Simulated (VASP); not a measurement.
A run of VASP 6.6.1:

The input INCAR:

```
SYSTEM = Nb16H
PREC     = Accurate       ! precision mode
ENCUT    = 520            ! plane-wave cutoff, eV
EDIFF    = 1E-7           ! SCF threshold, eV
ISMEAR   = 1              ! smearing method
SIGMA    = 0.1            ! smearing width, eV
LREAL    = Auto         
LASPH    = .TRUE.         ! aspherical terms in the spheres
NELM     = 80             ! most SCF steps
ALGO     = Normal         ! electronic algorithm
ISIF     = 2              ! what is computed and relaxed
LWAVE    = .FALSE.        ! write WAVECAR
LCHARG   = .FALSE.        ! write CHGCAR
GGA      = PE             ! functional
NBANDS   = 118            ! bands
```

The input KPOINTS:

```
Automatic mesh
0
G
  3 3 3
  0 0 0
```

Contents of POSCAR:

```
Nb16H
1.0
    6.6171497900      0.0000000000      0.0000000000
    0.0000000000      6.6171497900      0.0000000000
    0.0000000000      0.0000000000      6.6171497900
Nb H
16 1
Direct
    0.0025674196      0.0004021369      0.0000063471
    0.2545928464      0.2455121996      0.2385380489
    0.0001175733      0.0031628421      0.4999982024
    0.2546126434      0.2454969362      0.7614282826
   -0.0013410608      0.5014184513      0.0000154145
    0.2486504087      0.7497404710      0.2498761631
   -0.0088628793      0.5092118370      0.4999920064
    0.2486496531      0.7497314036      0.7501132901
    0.5042896271     -0.0043363081     -0.0000099741
    0.7503378581      0.2515898918      0.2498862883
    0.5020475742     -0.0017699463      0.4999791610
    0.7503522147      0.2516004704      0.7501060362
    0.4997414453      0.4974753639     -0.0000028713
    0.7478112416      0.7524597686      0.2511585883
    0.4971781060      0.5001246919      0.4999944243
    0.7478262027      0.7524559906      0.7488629028
    0.1907173088      0.3096496324      0.4999988069
```

Potentials or basis: VASP PAW PBE potentials, release 64 (Nb_sv, H).

Launch:

```sh
$ cat potpaw_PBE.64/Nb_sv/POTCAR potpaw_PBE.64/H/POTCAR > POTCAR
$ mpirun -np 1 vasp_std > vasp.out
```

Hardware: 1 thread of Intel(R) Xeon(R) Platinum 8488C (Sapphire Rapids) (shared host).

Q: How long does it take, and how much memory?

A: It took 25 min on 1 thread of Intel(R) Xeon(R) Platinum 8488C (Sapphire Rapids), on a shared host, peak memory 0.52 GiB. Counts: scf iterations 21, k points 14.
